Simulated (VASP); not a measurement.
Hf7TiO15 (a cell with a defect): single point with PBE

The system is Hf7TiO15 (a cell with a defect).

```
Hf Ti O
1.0
     0.00000    5.06970    5.10173
     5.29432    0.00000    5.10173
     5.29432    5.06970    0.00000
Hf Ti O
7 1 15
Direct
  0.23450 0.02343 0.01503
  0.26161 0.48953 0.98446
  0.78577 0.98919 0.50367
  0.22007 0.03930 0.48706
  0.70839 0.53037 0.97942
  0.24940 0.49703 0.46235
  0.74440 0.98249 0.02109
  0.67622 0.51522 0.57722
  0.01536 0.34892 0.02988
  0.60357 0.78751 0.35430
  0.40073 0.44424 0.67817
  0.91940 0.97083 0.17412
  0.13949 0.37837 0.33772
  0.61422 0.88131 0.85851
  0.34617 0.65889 0.10841
  0.86092 0.16320 0.58887
  0.14181 0.84363 0.42084
  0.64806 0.33045 0.91073
  0.37925 0.11487 0.12361
  0.87522 0.60717 0.62467
  0.23241 0.13278 0.70300
  0.03385 0.77931 0.87634
  0.58135 0.29070 0.33963
```

| Quantity | Value |
| --- | --- |
| Program | VASP 6.6.1 |
| Task | single point |
| Functional | PBE |
| Potentials or basis | VASP PAW PBE potentials, release 64 (Hf_pv, Ti_sv, O) |
| Cutoff | 520 eV |
| k mesh | 1 × 1 × 1 |
| Occupations | fermi-dirac, width 0.01 eV |
| Spin | no spin polarisation |

```yaml
Pressure: -1.4 GPa
Largest_force: 0.216 eV/Å
```

Forces in eV/Å, atoms in the order of the input:
```
Hf   0.047  0.006 -0.021
Hf  -0.033  0.037 -0.087
Hf  -0.023  0.055  0.094
Hf   0.069 -0.171  0.030
Hf  -0.061 -0.066 -0.048
Hf  -0.079 -0.047  0.009
Hf   0.096  0.038 -0.015
Ti  -0.040  0.075 -0.005
O   -0.032 -0.039  0.007
O    0.016 -0.153  0.152
O    0.072 -0.093 -0.102
O   -0.001 -0.043  0.022
O   -0.075  0.101  0.056
O   -0.048  0.028 -0.006
O    0.004  0.050  0.013
O   -0.149  0.039 -0.051
O    0.038 -0.023 -0.009
O    0.067  0.072 -0.054
O   -0.029 -0.033 -0.023
O    0.087  0.075  0.064
O   -0.010  0.020 -0.017
O    0.045  0.056 -0.009
O    0.039  0.015  0.001
```

Stress tensor (GPa, compression positive):
```
-4.60  1.94  1.82
 1.94 -0.81  1.08
 1.82  1.08  1.15
```

Levels at points of the mesh, in eV from the Fermi level:
```csv
k point,band 83,band 84,band 85,band 86,band 87,band 88,band 89,band 90
"(0.00, 0.00, 0.00)",-3.21,-3.17,-2.93,-0.34,0.67,0.98,1.13,1.57
```

It took 110 s on 1 thread of Intel(R) Xeon(R) Processor (Emerald Rapids), on a shared host, peak memory 0.41 GiB.

Caveat: the k points lie up to 1.06 Å⁻¹ apart, too coarse for converged energies, forces and pressures; spin-orbit coupling is left out, which moves the levels of the heavy elements.
